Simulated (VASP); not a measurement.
# C in VASP: single point with PBEsol+D4

Aim: the single point of C with PBEsol+D4.

Program: VASP 6.6.1. These are calculated values, not measurements. Logs are shortened: lines on timing, memory, paths and dates and some standing lists are left out, and cuts for length are marked.

## (1) The cell of the first run

The cell holds a sheet with vacuum, 2 atoms: a = 2.457 Å, b = 2.457 Å, c = 23.800 Å, α = 90.00°, β = 90.00°, γ = 120.00°.

## (2) Single point, PBEsol+D4

INCAR

```
ALGO = Normal
DIPOL = 0.5 0.5 0.294
EDIFF = 1E-6
ENCUT = 520
GGA = PS
GGA_COMPAT = False
IDIPOL = 3
ISIF = 2
ISMEAR = 0
IVDW = 13
LASPH = True
LCHARG = False
LDIPOL = True
LREAL = False
LWAVE = False
NBANDS = 11
NELM = 120
NELMDL = -8
PREC = Accurate
SIGMA = 0.03
```

KPOINTS

```
k-points
0
Gamma
  18 18 1
```

POSCAR

```
C
1.0
    2.4568680279      0.0000000000      0.0000000000
   -1.2284340140      2.1277101259      0.0000000000
    0.0000000000      0.0000000000     23.8000000000
C
2
Direct
    0.3333333333      0.6666666667      0.2941176471
    0.6666666667      0.3333333333      0.2941176471
```

Potentials or basis: VASP PAW PBE potentials, release 64 (C).

Command:

```
> cat potpaw_PBE.64/C/POTCAR > POTCAR
> mpirun -np 1 vasp_std > vasp.out
```

OUTCAR:

```text
EDIFF = 1E-6
   ENCUT = 520
   GGA = PS
   ISIF = 2
   ISMEAR = 0
   IVDW = 13
   LASPH = True
   LREAL = False
   NELM = 120
   NELMDL = -8
   PREC = Accurate

 ion  position               nearest neighbor table
   1  0.333  0.667  0.294-   2 1.42   2 1.42   2 1.42
   2  0.667  0.333  0.294-   1 1.42   1 1.42   1 1.42

  LATTYP: Found a hexagonal cell.
 ALAT       =     2.4568680279
 C/A-ratio  =     9.6871300085

  Lattice vectors:

 A1 = (   2.4568680279,   0.0000000000,   0.0000000000)
 A2 = (  -1.2284340140,   2.1277101259,   0.0000000000)
 A3 = (   0.0000000000,   0.0000000000,  23.8000000000)

Analysis of symmetry for initial positions (statically):
=====================================================================
 Subroutine PRICEL returns:
 Original cell was already a primitive cell.

 Routine SETGRP: Setting up the symmetry group for a
 hexagonal supercell.

 Subroutine GETGRP returns: Found 24 space group operations
 (whereof 12 operations were pure point group operations)
 out of a pool of 24 trial point group operations.

The static configuration has the point symmetry C_6v.
 The point group associated with its full space group is D_6h.

Analysis of symmetry for dynamics (positions and initial velocities):
=====================================================================
 Subroutine PRICEL returns:
 Original cell was already a primitive cell.

 Routine SETGRP: Setting up the symmetry group for a
 hexagonal supercell.

 Subroutine GETGRP returns: Found 24 space group operations
 (whereof 12 operations were pure point group operations)
 out of a pool of 24 trial point group operations.

The dynamic configuration has the point symmetry C_6v.
 The point group associated with its full space group is D_6h.

 Subroutine INISYM returns: Found 24 space group operations
 (whereof 12 operations are pure point group operations),
 and found     1 'primitive' translations

----------------------------------------------------------------------------------------

                                     Primitive cell

  volume of cell :     124.4146

  direct lattice vectors                    reciprocal lattice vectors
     2.456868028  0.000000000  0.000000000     0.407022269  0.234994417  0.000000000
    -1.228434014  2.127710126  0.000000000     0.000000000  0.469988833  0.000000000
     0.000000000  0.000000000 23.800000000     0.000000000  0.000000000  0.042016807

  length of vectors
     2.456868028  2.456868028 23.800000000     0.469988833  0.469988833  0.042016807

  position of ions in fractional coordinates (direct lattice)
     0.333333333  0.666666667  0.294117647
     0.666666667  0.333333333  0.294117647

  ion indices of the primitive-cell ions
   primitive index   ion index
                 1           1
                 2           2

----------------------------------------------------------------------------------------

 KPOINTS: k-points

Automatic generation of k-mesh.
 Grid dimensions read from file:
 generate k-points for:   18   18    1

 Generating k-lattice:

  Cartesian coordinates                     Fractional coordinates (reciprocal lattice)
     0.022612348  0.013055245  0.000000000     0.055555556  0.000000000  0.000000000
     0.000000000  0.026110491  0.000000000     0.000000000  0.055555556  0.000000000
     0.000000000  0.000000000  0.042016807     0.000000000  0.000000000  1.000000000

  Length of vectors
     0.026110491  0.026110491  0.042016807

  Shift w.r.t. Gamma in fractional coordinates (k-lattice)
     0.000000000  0.000000000  0.000000000

 Subroutine IBZKPT returns following result:
 ===========================================

 Found     37 irreducible k-points:

 Following reciprocal coordinates:
            Coordinates               Weight
  0.000000  0.000000  0.000000      1.000000
  0.055556  0.000000  0.000000      6.000000
  0.111111  0.000000  0.000000      6.000000
  0.166667 -0.000000  0.000000      6.000000
  0.222222 -0.000000  0.000000      6.000000
  0.277778 -0.000000  0.000000      6.000000
[... 16 lines left out ...]
  0.333333  0.111111  0.000000     12.000000
  0.388889  0.111111  0.000000     12.000000
 [... further k-points ...]
   k-points           NKPTS =     37   k-points in BZ     NKDIM =     37   number of bands    NBANDS=     11
   number of dos      NEDOS =    301   number of ions     NIONS =      2
   total plane-waves  NPLWV =  58320
   dimension x,y,z NGX =    18 NGY =   18 NGZ =  180
   dimension x,y,z NGXF=    36 NGYF=   36 NGZF=  360
   ions per type =               2
   NGX,Y,Z   is equivalent  to a cutoff of  12.18, 12.18, 12.57 a.u.
   NGXF,Y,Z  is equivalent  to a cutoff of  24.36, 24.36, 25.15 a.u.
 SYSTEM =  unknown system
   PREC   = accura    normal or accurate (medium, high low for compatibility)
   ISTART =      0    job   : 0-new  1-cont  2-samecut
   ICHARG =      2    charge: 1-file 2-atom 10-const
   ISPIN  =      1    spin polarized calculation?
   LNONCOLLINEAR =      F non collinear calculations
   LSORBIT =      F    spin-orbit coupling
   LASPH  =      T    aspherical Exc in radial PAW
   ENCUT  =  520.0 eV  38.22 Ry    6.18 a.u.   4.57  4.57 44.25*2*pi/ulx,y,z
   NELM   =    120;   NELMIN=  2; NELMDL= -8     # of ELM steps
   EDIFF  = 0.1E-05   stopping-criterion for ELM
   LREAL  =      F    real-space projection
   EDIFFG = 0.1E-04   stopping-criterion for IOM
   NSW    =      0    number of steps for IOM
   IBRION =     -1    ionic relax: 0-MD 1-quasi-New 2-CG
   NFREE  =      0    steps in history (QN), initial steepest desc. (CG)
   ISIF   =      2    stress and relaxation
   ISYM   =      2    0-nonsym 1-usesym 2-fastsym
   POTIM  = 0.5000    time-step for ionic-motion
   TEBEG  =    0.0;   TEEND  =   0.0 temperature during run
   PSTRESS=    0.0 pullay stress
   NELECT =       8.0000    total number of electrons
   NUPDOWN=      -1.0000    fix difference up-down
   EMIN   =  10.00;   EMAX   =-10.00  energy-range for DOS
   EFERMI =   0.00;   METHOD = LEGACY
   ISMEAR =     0;   SIGMA  =   0.03  broadening in eV -4-tet -1-fermi 0-gaus
   EFERMI_NEDOS =   21; number of points for ismear=-14 and -15
   IALGO  =     38    algorithm
   IMIX   =      4    mixing-type and parameters
     AMIX     =   0.40;   BMIX     =  1.00
     AMIX_MAG =   1.60;   BMIX_MAG =  1.00
  volume/ion in A,a.u.               =      62.21       419.80
  Fermi-wavevector in a.u.,A,eV,Ry     =   0.655865  1.239405  5.852666  0.430159
  Thomas-Fermi vector in A             =   1.726876
   LORBIT       =      0    0 simple, 1 ext, 2 COOP (PROOUT), +10 PAW based schemes
   GGA     = PS    functional components
   LHFCALC =     F    Hartree Fock is set to
   AEXX    =    0.0000 exact exchange contribution
   IVDW    =    13    specifies the selected vdW correction
   LEPSILON=     F    determine dielectric tensor
   LRPA    =     F    only Hartree local field effects (RPA)
 non-spin polarized calculation
 Gauss-broadening in eV      SIGMA  =   0.03
  energy-cutoff  :      520.00
  volume of cell :      124.41
 maximum number of plane-waves:      3401
   NGX =  9   NGY =  9   NGZ = 89

 dipolmoment           0.000000      0.000000     -0.000000 electrons x Angstroem

 number of electron       7.9999997 magnetization

 dipolmoment           0.000000      0.000000      0.000002 electrons x Angstroem

 Free energy of the ion-electron system (eV)
  ---------------------------------------------------
  ext. energy  EPLUGINS =         0.00000000
  ---------------------------------------------------
  free energy    TOTEN  =       -19.28181872 eV

  energy without entropy =      -19.28160977  energy(sigma->0) =      -19.28171425

 E-fermi :  -3.0271     XC(G=0):  -1.8297

 val. band max:       -3.0271370532   @ k =   0.3333   0.3333   0.0000
 cond. band min:      -3.0271370477   @ k =   0.3333   0.3333   0.0000
 fundamental gap:      0.0000000055
 Fermi energy:        -3.0271370504

 k-point     1 :       0.0000    0.0000    0.0000
  band No.  band energies     occupation
      1     -22.6006      2.00000
      2     -10.7510      2.00000
      3      -6.0290      2.00000
      4      -6.0290      2.00000
      5       0.3424      0.00000
      6       1.1180      0.00000
      7       1.3455      0.00000
      8       1.9500      0.00000
      9       2.2839      0.00000
     10       3.4053      0.00000
     11       3.8363      0.00000

 k-point     2 :       0.0556    0.0000    0.0000
  band No.  band energies     occupation
      1     -22.5271      2.00000
      2     -10.6629      2.00000
      3      -6.3278      2.00000
      4      -6.1886      2.00000
      5       0.4419      0.00000
      6       1.2193      0.00000
      7       1.4479      0.00000
      8       2.0517      0.00000
      9       2.3855      0.00000
     10       3.5063      0.00000
     11       3.9366      0.00000

 k-point     3 :       0.1111    0.0000    0.0000
  band No.  band energies     occupation
      1     -22.3071      2.00000
      2     -10.3993      2.00000
      3      -7.1490      2.00000
      4      -6.6121      2.00000
      5       0.7404      0.00000
      6       1.5229      0.00000
      7       1.7550      0.00000
      8       2.3567      0.00000
      9       2.6901      0.00000
     10       3.8092      0.00000
     11       4.2373      0.00000

 k-point     4 :       0.1667   -0.0000    0.0000
  band No.  band energies     occupation
      1     -21.9415      2.00000
      2      -9.9636      2.00000
      3      -8.3294      2.00000
      4      -7.1808      2.00000
      5       1.2378      0.00000
      6       2.0280      0.00000
      7       2.2668      0.00000
      8       2.8645      0.00000
      9       3.1978      0.00000
     10       4.3126      0.00000
     11       4.7334      0.00000

 k-point     5 :       0.2222   -0.0000    0.0000
  band No.  band energies     occupation
      1     -21.4321      2.00000
      2      -9.7121      2.00000
      3      -9.3618      2.00000
      4      -7.7844      2.00000
      5       1.9333      0.00000
      6       2.7314      0.00000
      7       2.9833      0.00000
      8       3.5722      0.00000
      9       3.9073      0.00000
     10       4.9467      0.00000
     11       5.1467      0.00000
[... 211 lines left out ...]
 k-point    21 :       0.2222    0.1111    0.0000
  band No.  band energies     occupation
      1     -20.5673      2.00000
      2     -11.1707      2.00000
      3      -9.1789      2.00000
      4      -8.3538      2.00000
      5       3.1251      0.00000
      6       3.2015      0.00000
      7       3.9524      0.00000
      8       4.2119      0.00000
      9       4.7930      0.00000
     10       5.1259      0.00000
     11       6.1337      0.00000

 k-point    22 :       0.2778    0.1111    0.0000
  band No.  band energies     occupation
      1     -19.7845      2.00000
      2     -12.5672      2.00000
      3      -9.6926      2.00000
      4      -7.4700      2.00000
      5       1.7410      0.00000
      6       4.2098      0.00000
      7       5.0449      0.00000
      8       5.3370      0.00000
      9       5.9029      0.00000
     10       5.9642      0.00000
     11       6.2680      0.00000

 k-point    23 :       0.3333    0.1111    0.0000
  band No.  band energies     occupation
      1     -18.8763      2.00000
      2     -13.9541      2.00000
      3     -10.0651      2.00000
      4      -6.5032      2.00000
      5       0.3142      0.00000
      6       5.4596      0.00000
      7       5.8498      0.00000
      8       6.3280      0.00000
      9       6.6697      0.00000
     10       7.2074      0.00000
     11       7.5692      0.00000

 k-point    24 :       0.3889    0.1111    0.0000
  band No.  band energies     occupation
      1     -17.8697      2.00000
      2     -15.2619      2.00000
      3     -10.2910      2.00000
      4      -5.5906      2.00000
      5      -0.8928      0.00000
      6       5.7004      0.00000
      7       6.9598      0.00000
      8       7.7641      0.00000
      9       8.2035      0.00000
     10       8.6877      0.00000
     11       9.0828      0.00000

 [... further k-points ...]

------------------------ aborting loop because EDIFF is reached ----------------------------------------

 vacuum level on the upper side and lower side of the slab       (xc-potential included)        -0.010        -0.010

  DFT-D4 for vdW energy calculation

  Edisp (eV):   -0.09775

  FORCE on cell =-STRESS in cart. coord.  units (eV):
  Direction    XX          YY          ZZ          XY          YZ          ZX
  --------------------------------------------------------------------------------------
  -------------------------------------------------------------------------------------
  Total       0.12327     0.12327    -0.01069    -0.00000    -0.00000    -0.00000
  in kB       1.58740     1.58740    -0.13760    -0.00000    -0.00000    -0.00000
  external pressure =        1.01 kB  Pullay stress =        0.00 kB

 VOLUME and BASIS-vectors are now :
 -----------------------------------------------------------------------------
  energy-cutoff  :      520.00
  volume of cell :      124.41
      direct lattice vectors                 reciprocal lattice vectors
     2.456868028  0.000000000  0.000000000     0.407022269  0.234994417  0.000000000
    -1.228434014  2.127710126  0.000000000     0.000000000  0.469988833  0.000000000
     0.000000000  0.000000000 23.800000000     0.000000000  0.000000000  0.042016807

 POSITION                                       TOTAL-FORCE (eV/Angst)
 -----------------------------------------------------------------------------------
     -0.00000      1.41847      7.00000         0.000000      0.000000     -0.000000
      1.22843      0.70924      7.00000        -0.000000     -0.000000      0.000000
 -----------------------------------------------------------------------------------
    total drift:                                0.000000      0.000000      0.000019

  FREE ENERGIE OF THE ION-ELECTRON SYSTEM (eV)
  ---------------------------------------------------
  free  energy   TOTEN  =       -19.3795653867 eV

  energy  without entropy=      -19.3793564276  energy(sigma->0) =      -19.37946091

 vacuum level on the upper side and lower side of the slab         1.262         1.262
```

Run time: 76 s. Hardware: 1 thread of Intel Xeon (Emerald Rapids), shared host; peak memory 0.23 GiB.

Results:

- Free energy: -19.3796 eV
- Band gap on the k mesh: zero (filled and empty bands touch)
- Dispersion energy per atom: -0.049 eV

Caveat: the PAW data sets were made with another functional, which shifts forces and pressure a little.
